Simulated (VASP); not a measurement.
# Ba2TeMo2 (P4/mmm) in VASP: single point with PBE

Aim: the single point of Ba2TeMo2 with PBE.

All numbers are computed with VASP 6.6.1; they aren't measurements. Logs are shortened: lines on timing, memory, paths and dates and some standing lists are left out, and cuts for length are marked.

## Step 1: The cell of the first run

Symmetry: P4/mmm, No. 123, tetragonal system. Conventional cell: a = 6.527 Å, b = 6.527 Å, c = 7.513 Å, α = 90.00°, β = 90.00°, γ = 90.00°. Ba (site symmetry mmm) has 4 Mo at 3.42 Å and 4 Ba at 4.62 Å within 4.7 Å. Te (site symmetry 4/mmm) has 2 Mo at 2.72 Å within 3.6 Å. Within 2.8 Å of Mo (site symmetry 4mm) lie 1 Mo at 2.08 Å and 1 Te at 2.72 Å.

The cell was generated, and may not be a known phase.

## Step 2: Single point, PBE

Input file INCAR:

```
PREC     = Accurate       # precision mode
ENCUT    = 500            # plane-wave cutoff, eV
EDIFF    = 1E-6           # SCF threshold, eV
ISMEAR   = 0              # smearing method
SIGMA    = 0.2            # smearing width, eV
LREAL    = F              # projectors in reciprocal space
LASPH    = T              # aspherical terms in the spheres
NELM     = 120            # most SCF steps
ALGO     = Normal         # electronic algorithm
ISIF     = 2              # what is computed and relaxed
LWAVE    = F              # write WAVECAR
LCHARG   = T              # write CHGCAR
GGA      = PE             # functional
LELF     = T              # ELF
LVHAR    = T            
NBANDS   = 35             # bands
GGA_COMPAT= F
```

Input file KPOINTS:

```
Automatic mesh
0
Gamma
  4 4 2
```

Input file POSCAR:

```
Ba2TeMo2
1.0
    6.5267723245      0.0000000000      0.0000000000
    0.0000000000      6.5267723245      0.0000000000
    0.0000000000      0.0000000000      7.5132420411
Ba Te Mo
2 1 2
Direct
    0.0000000000      0.5000000000      0.5000000000
    0.5000000000      0.0000000000      0.5000000000
    0.0000000000      0.0000000000      0.0000000000
    0.0000000000      0.0000000000      0.6382454257
    0.0000000000      0.0000000000      0.3617545743
```

Potentials or basis: VASP PAW PBE potentials, release 64 (Ba_sv, Te, Mo_sv).

Started as:

```bash
cat potpaw_PBE.64/Ba_sv/POTCAR potpaw_PBE.64/Te/POTCAR potpaw_PBE.64/Mo_sv/POTCAR > POTCAR
mpirun -np 1 vasp_std > vasp.out
```

OUTCAR:

```text
PREC = Accurate
   ENCUT = 500
   EDIFF = 1E-6
   ISMEAR = 0
   LREAL = F
   LASPH = T
   NELM = 120
   ISIF = 2
   GGA = PE

 ion  position               nearest neighbor table
   1  0.000  0.500  0.500-   4 3.42   5 3.42   4 3.42   5 3.42   2 4.62   2 4.62   2 4.62   2 4.62

   2  0.500  0.000  0.500-   4 3.42   5 3.42   4 3.42   5 3.42   1 4.62   1 4.62   1 4.62   1 4.62

   3  0.000  0.000  0.000-   4 2.72   5 2.72
   4  0.000  0.000  0.638-   5 2.08   3 2.72   1 3.42   2 3.42   1 3.42   2 3.42
   5  0.000  0.000  0.362-   4 2.08   3 2.72   1 3.42   2 3.42   1 3.42   2 3.42

  LATTYP: Found a simple tetragonal cell.
 ALAT       =     6.5267723245
 C/A-ratio  =     1.1511420450

  Lattice vectors:

 A1 = (   6.5267723245,   0.0000000000,   0.0000000000)
 A2 = (   0.0000000000,   6.5267723245,   0.0000000000)
 A3 = (   0.0000000000,   0.0000000000,   7.5132420411)

Analysis of symmetry for initial positions (statically):
=====================================================================
 Subroutine PRICEL returns:
 Original cell was already a primitive cell.

 Routine SETGRP: Setting up the symmetry group for a
 simple tetragonal supercell.

 Subroutine GETGRP returns: Found 16 space group operations
 (whereof 16 operations were pure point group operations)
 out of a pool of 16 trial point group operations.

The static configuration has the point symmetry D_4h.

Analysis of symmetry for dynamics (positions and initial velocities):
=====================================================================
 Subroutine PRICEL returns:
 Original cell was already a primitive cell.

 Routine SETGRP: Setting up the symmetry group for a
 simple tetragonal supercell.

 Subroutine GETGRP returns: Found 16 space group operations
 (whereof 16 operations were pure point group operations)
 out of a pool of 16 trial point group operations.

The dynamic configuration has the point symmetry D_4h.

 Subroutine INISYM returns: Found 16 space group operations
 (whereof 16 operations are pure point group operations),
 and found     1 'primitive' translations

----------------------------------------------------------------------------------------

                                     Primitive cell

  volume of cell :     320.0548

  direct lattice vectors                    reciprocal lattice vectors
     6.526772325  0.000000000  0.000000000     0.153215089  0.000000000  0.000000000
     0.000000000  6.526772325  0.000000000     0.000000000  0.153215089  0.000000000
     0.000000000  0.000000000  7.513242041     0.000000000  0.000000000  0.133098334

  length of vectors
     6.526772325  6.526772325  7.513242041     0.153215089  0.153215089  0.133098334

  position of ions in fractional coordinates (direct lattice)
     0.000000000  0.500000000  0.500000000
     0.500000000  0.000000000  0.500000000
     0.000000000  0.000000000  0.000000000
     0.000000000  0.000000000  0.638245426
     0.000000000  0.000000000  0.361754574

  ion indices of the primitive-cell ions
   primitive index   ion index
                 1           1
                 2           2
                 3           3
                 4           4
                 5           5

----------------------------------------------------------------------------------------

 KPOINTS: Automatic mesh

Automatic generation of k-mesh.
 Grid dimensions read from file:
 generate k-points for:    4    4    2

 Generating k-lattice:

  Cartesian coordinates                     Fractional coordinates (reciprocal lattice)
     0.038303772  0.000000000  0.000000000     0.250000000  0.000000000  0.000000000
     0.000000000  0.038303772  0.000000000     0.000000000  0.250000000  0.000000000
     0.000000000  0.000000000  0.066549167     0.000000000  0.000000000  0.500000000

  Length of vectors
     0.038303772  0.038303772  0.066549167

  Shift w.r.t. Gamma in fractional coordinates (k-lattice)
     0.000000000  0.000000000  0.000000000

 Subroutine IBZKPT returns following result:
 ===========================================

 Found     12 irreducible k-points:

 Following reciprocal coordinates:
            Coordinates               Weight
  0.000000  0.000000  0.000000      1.000000
  0.250000  0.000000  0.000000      4.000000
  0.500000  0.000000  0.000000      2.000000
  0.250000  0.250000  0.000000      4.000000
  0.500000  0.250000  0.000000      4.000000
  0.500000  0.500000  0.000000      1.000000
  0.000000  0.000000  0.500000      1.000000
  0.250000  0.000000  0.500000      4.000000
  0.500000  0.000000  0.500000      2.000000
  0.250000  0.250000  0.500000      4.000000
  0.500000  0.250000  0.500000      4.000000
  0.500000  0.500000  0.500000      1.000000
   k-points           NKPTS =     12   k-points in BZ     NKDIM =     12   number of bands    NBANDS=     35
   number of dos      NEDOS =    301   number of ions     NIONS =      5
   total plane-waves  NPLWV = 129024
   dimension x,y,z NGX =    48 NGY =   48 NGZ =   56
   dimension x,y,z NGXF=    96 NGYF=   96 NGZF=  112
   ions per type =               2   1   2
   NGX,Y,Z   is equivalent  to a cutoff of  12.23, 12.23, 12.39 a.u.
   NGXF,Y,Z  is equivalent  to a cutoff of  24.45, 24.45, 24.78 a.u.
 SYSTEM =  unknown system
   PREC   = accura    normal or accurate (medium, high low for compatibility)
   ISTART =      0    job   : 0-new  1-cont  2-samecut
   ICHARG =      2    charge: 1-file 2-atom 10-const
   ISPIN  =      1    spin polarized calculation?
   LNONCOLLINEAR =      F non collinear calculations
   LSORBIT =      F    spin-orbit coupling
   LASPH  =      T    aspherical Exc in radial PAW
   ENCUT  =  500.0 eV  36.75 Ry    6.06 a.u.  11.90 11.90 13.70*2*pi/ulx,y,z
   NELM   =    120;   NELMIN=  2; NELMDL= -5     # of ELM steps
   EDIFF  = 0.1E-05   stopping-criterion for ELM
   LREAL  =      F    real-space projection
   EDIFFG = 0.1E-04   stopping-criterion for IOM
   NSW    =      0    number of steps for IOM
   IBRION =     -1    ionic relax: 0-MD 1-quasi-New 2-CG
   NFREE  =      0    steps in history (QN), initial steepest desc. (CG)
   ISIF   =      2    stress and relaxation
   ISYM   =      2    0-nonsym 1-usesym 2-fastsym
   POTIM  = 0.5000    time-step for ionic-motion
   TEBEG  =    0.0;   TEEND  =   0.0 temperature during run
   PSTRESS=    0.0 pullay stress
   NELECT =      54.0000    total number of electrons
   NUPDOWN=      -1.0000    fix difference up-down
   EMIN   =  10.00;   EMAX   =-10.00  energy-range for DOS
   EFERMI =   0.00;   METHOD = LEGACY
   ISMEAR =     0;   SIGMA  =   0.20  broadening in eV -4-tet -1-fermi 0-gaus
   EFERMI_NEDOS =   21; number of points for ismear=-14 and -15
   IALGO  =     38    algorithm
   IMIX   =      4    mixing-type and parameters
     AMIX     =   0.40;   BMIX     =  1.00
     AMIX_MAG =   1.60;   BMIX_MAG =  1.00
  volume/ion in A,a.u.               =      64.01       431.97
  Fermi-wavevector in a.u.,A,eV,Ry     =   0.904617  1.709478 11.134077  0.818332
  Thomas-Fermi vector in A             =   2.028085
   LORBIT       =      0    0 simple, 1 ext, 2 COOP (PROOUT), +10 PAW based schemes
   GGA     = PE    functional components
   LHFCALC =     F    Hartree Fock is set to
   AEXX    =    0.0000 exact exchange contribution
   IVDW    =     0    specifies the selected vdW correction
   LEPSILON=     F    determine dielectric tensor
   LRPA    =     F    only Hartree local field effects (RPA)
 non-spin polarized calculation
 Gauss-broadening in eV      SIGMA  =   0.20
  energy-cutoff  :      500.00
  volume of cell :      320.05
 maximum number of plane-waves:      8208
 NGX is ok and might be reduce to    48

 number of electron      53.9999995 magnetization

 Free energy of the ion-electron system (eV)
  ---------------------------------------------------
  ext. energy  EPLUGINS =         0.00000000
  ---------------------------------------------------
  free energy    TOTEN  =       -24.07840567 eV

  energy without entropy =      -23.88737323  energy(sigma->0) =      -23.98288945

 E-fermi :   1.1312     XC(G=0):  -6.2357

 val. band max:        1.1138102157   @ k =   0.5000   0.5000   0.5000
 cond. band min:       1.1346833998   @ k =   0.2500   0.0000   0.0000
 fundamental gap:      0.0208731840
 Fermi energy:         1.1311539013

 k-point     1 :       0.0000    0.0000    0.0000
  band No.  band energies     occupation
      1     -59.9595      2.00000
      2     -59.1130      2.00000
      3     -35.6288      2.00000
      4     -33.8823      2.00000
      5     -33.8823      2.00000
      6     -33.3151      2.00000
[... 27 lines left out ...]
     34       3.3756      0.00000
     35       3.6710      0.00000

 k-point     2 :       0.2500    0.0000    0.0000
  band No.  band energies     occupation
      1     -59.9595      2.00000
      2     -59.1130      2.00000
      3     -35.6288      2.00000
      4     -33.8827      2.00000
      5     -33.8823      2.00000
      6     -33.3151      2.00000
[... 27 lines left out ...]
     34       3.1951      0.00000
     35       3.2215      0.00000

 k-point     3 :       0.5000    0.0000    0.0000
  band No.  band energies     occupation
      1     -59.9595      2.00000
      2     -59.1130      2.00000
      3     -35.6288      2.00000
      4     -33.8830      2.00000
      5     -33.8823      2.00000
      6     -33.3151      2.00000
[... 27 lines left out ...]
     34       2.7790      0.00000
     35       3.1499      0.00000

 k-point     4 :       0.2500    0.2500    0.0000
  band No.  band energies     occupation
      1     -59.9595      2.00000
      2     -59.1130      2.00000
      3     -35.6288      2.00000
      4     -33.8827      2.00000
      5     -33.8827      2.00000
      6     -33.3151      2.00000
[... 27 lines left out ...]
     34       2.9931      0.00000
     35       3.1869      0.00000

 k-point     5 :       0.5000    0.2500    0.0000
  band No.  band energies     occupation
      1     -59.9595      2.00000
      2     -59.1130      2.00000
      3     -35.6288      2.00000
      4     -33.8830      2.00000
      5     -33.8827      2.00000
      6     -33.3151      2.00000
[... 27 lines left out ...]
     34       2.8901      0.00000
     35       3.2543      0.00000

 k-point     6 :       0.5000    0.5000    0.0000
  band No.  band energies     occupation
      1     -59.9595      2.00000
      2     -59.1130      2.00000
      3     -35.6288      2.00000
      4     -33.8830      2.00000
      5     -33.8830      2.00000
      6     -33.3151      2.00000
[... 27 lines left out ...]
     34       2.5548      0.00000
     35       3.1888      0.00000

 k-point     7 :       0.0000    0.0000    0.5000
  band No.  band energies     occupation
      1     -59.9596      2.00000
      2     -59.1129      2.00000
      3     -35.6298      2.00000
      4     -33.8822      2.00000
      5     -33.8822      2.00000
      6     -33.3152      2.00000
[... 27 lines left out ...]
     34       3.2864      0.00000
     35       3.7412      0.00000

 k-point     8 :       0.2500    0.0000    0.5000
  band No.  band energies     occupation
      1     -59.9596      2.00000
      2     -59.1129      2.00000
      3     -35.6298      2.00000
      4     -33.8826      2.00000
      5     -33.8822      2.00000
      6     -33.3152      2.00000
[... 27 lines left out ...]
     34       2.9063      0.00000
     35       3.8065      0.00000

 k-point     9 :       0.5000    0.0000    0.5000
  band No.  band energies     occupation
      1     -59.9595      2.00000
      2     -59.1129      2.00000
      3     -35.6298      2.00000
      4     -33.8829      2.00000
      5     -33.8822      2.00000
      6     -33.3152      2.00000
[... 27 lines left out ...]
     34       3.0753      0.00000
     35       3.1993      0.00000

 k-point    10 :       0.2500    0.2500    0.5000
  band No.  band energies     occupation
      1     -59.9596      2.00000
      2     -59.1129      2.00000
      3     -35.6298      2.00000
      4     -33.8826      2.00000
      5     -33.8826      2.00000
      6     -33.3152      2.00000
[... 27 lines left out ...]
     34       3.4198      0.00000
     35       3.6750      0.00000

 k-point    11 :       0.5000    0.2500    0.5000
  band No.  band energies     occupation
      1     -59.9595      2.00000
      2     -59.1129      2.00000
      3     -35.6298      2.00000
      4     -33.8829      2.00000
      5     -33.8826      2.00000
      6     -33.3152      2.00000
[... 27 lines left out ...]
     34       3.5267      0.00000
     35       3.5900      0.00000

 k-point    12 :       0.5000    0.5000    0.5000
  band No.  band energies     occupation
      1     -59.9595      2.00000
      2     -59.1129      2.00000
      3     -35.6298      2.00000
      4     -33.8829      2.00000
      5     -33.8829      2.00000
      6     -33.3152      2.00000
[... 27 lines left out ...]
     34       3.2007      0.00000
     35       3.2869      0.00000

------------------------ aborting loop because EDIFF is reached ----------------------------------------

  FORCE on cell =-STRESS in cart. coord.  units (eV):
  Direction    XX          YY          ZZ          XY          YZ          ZX
  --------------------------------------------------------------------------------------
  -------------------------------------------------------------------------------------
  Total        1.0919928      1.0919928      0.8780631      0.0000000      0.0000000      0.0000000
  in kB        5.4664586      5.4664586      4.3955374      0.0000000      0.0000000      0.0000000
  external PRESSURE =       5.1094849 kB  Pullay stress =       0.0000000 kB

 VOLUME and BASIS-vectors are now :
 -----------------------------------------------------------------------------
  energy-cutoff  :      500.00
  volume of cell :      320.05
      direct lattice vectors                 reciprocal lattice vectors
     6.526772325  0.000000000  0.000000000     0.153215089  0.000000000  0.000000000
     0.000000000  6.526772325  0.000000000     0.000000000  0.153215089  0.000000000
     0.000000000  0.000000000  7.513242041     0.000000000  0.000000000  0.133098334

 POSITION                                       TOTAL-FORCE (eV/Angst)
 -----------------------------------------------------------------------------------
      0.00000      3.26339      3.75662         0.000000     -0.000000      0.000000
      3.26339      0.00000      3.75662         0.000000     -0.000000      0.000000
      0.00000      0.00000      0.00000         0.000000     -0.000000      0.000000
      0.00000      0.00000      4.79529        -0.000000      0.000000      0.456989
      0.00000      0.00000      2.71795         0.000000     -0.000000     -0.456989
 -----------------------------------------------------------------------------------
    total drift:                                0.000000      0.000000     -0.000000

  FREE ENERGIE OF THE ION-ELECTRON SYSTEM (eV)
  ---------------------------------------------------
  free  energy   TOTEN  =       -24.0784056735 eV

  energy  without entropy=      -23.8873732310  energy(sigma->0) =      -23.98288945
```

Wall time 2.2 min (1 thread of Intel Xeon (Emerald Rapids), shared host); peak memory 0.42 GiB.

What came out:

```
Free energy            : -24.0784 eV
Pressure               : 0.5 GPa
Largest force          : 0.457 eV/Å
Band gap on the k mesh : zero (bands 27 and 28 overlap by 0.48 eV)
```

Forces in eV/Å, atoms in the order of the input:
```
Ba   0.000  0.000  0.000
Ba   0.000  0.000  0.000
Te   0.000  0.000  0.000
Mo   0.000  0.000  0.457
Mo   0.000  0.000 -0.457
```

Caveat: the k points lie up to 0.42 Å⁻¹ apart; atoms lie so close that the PAW spheres overlap strongly, which falsifies energies and pressures; spin-orbit coupling is left out, which moves the levels of the heavy elements.

The gap in the log of VASP goes by the Fermi energy; the results here count the filled bands.